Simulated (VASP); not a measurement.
# YLuO: single point with PBE

Crystal: YLuO.

```
Y Lu O
1.0
     3.64969    0.00000    0.00000
    -1.82484    3.16072    0.00000
     0.00000    0.00000   11.94711
Y Lu O
2 2 2
Direct
  0.66667 0.33333 0.37860
  0.33333 0.66667 0.62140
  0.33333 0.66667 0.12167
  0.66667 0.33333 0.87833
  0.66667 0.33333 0.07663
  0.33333 0.66667 0.92337
```

```json
{
 "Program": "VASP 6.6.1",
 "Task": "single point",
 "Functional": "PBE",
 "Potentials or basis": "VASP PAW PBE potentials, release 64 (Y_sv, Lu, O)",
 "Cutoff": "520 eV",
 "k mesh": "5 × 5 × 2",
 "Occupations": "gaussian, width 0.2 eV",
 "Spin": "no spin polarisation",
 "Dipole correction": "no",
 "Further INCAR settings": "ALGO = Normal; EDIFF = 1e-07; NBANDS = 51"
}
```

```
Pressure               : 0.6 GPa
Largest force          : 0.085 eV/Å
Band gap on the k mesh : zero (bands 42 and 43 overlap by 0.14 eV)
```

Forces in eV/Å, atoms in the order of the input:
```
Y    0.000  0.000  0.011
Y    0.000  0.000 -0.011
Lu   0.000  0.000  0.085
Lu   0.000  0.000 -0.085
O    0.000  0.000 -0.030
O    0.000  0.000  0.030
```

Stress tensor (GPa, compression positive):
```
0.67 0.00 0.00
0.00 0.67 0.00
0.00 0.00 0.38
```

Levels at points of the mesh, in eV from the Fermi level:
```
           k point  band 40  band 41  band 42  band 43  band 44  band 45
(0.00, 0.00, 0.00)    -2.55    -1.26    -0.04     1.22     1.77     1.77
(0.00, 0.00, 0.50)    -3.08    -0.84    -0.22     1.32     1.63     1.77
```

It took 2.7 min on 1 thread of Intel(R) Xeon(R) Platinum 8259CL CPU @ 2.50GHz (Skylake/Cascade Lake), with other jobs on the host, peak memory 0.29 GiB.

Caveat: the k points lie up to 0.40 Å⁻¹ apart; spin-orbit coupling is left out, which moves the levels of the heavy elements.
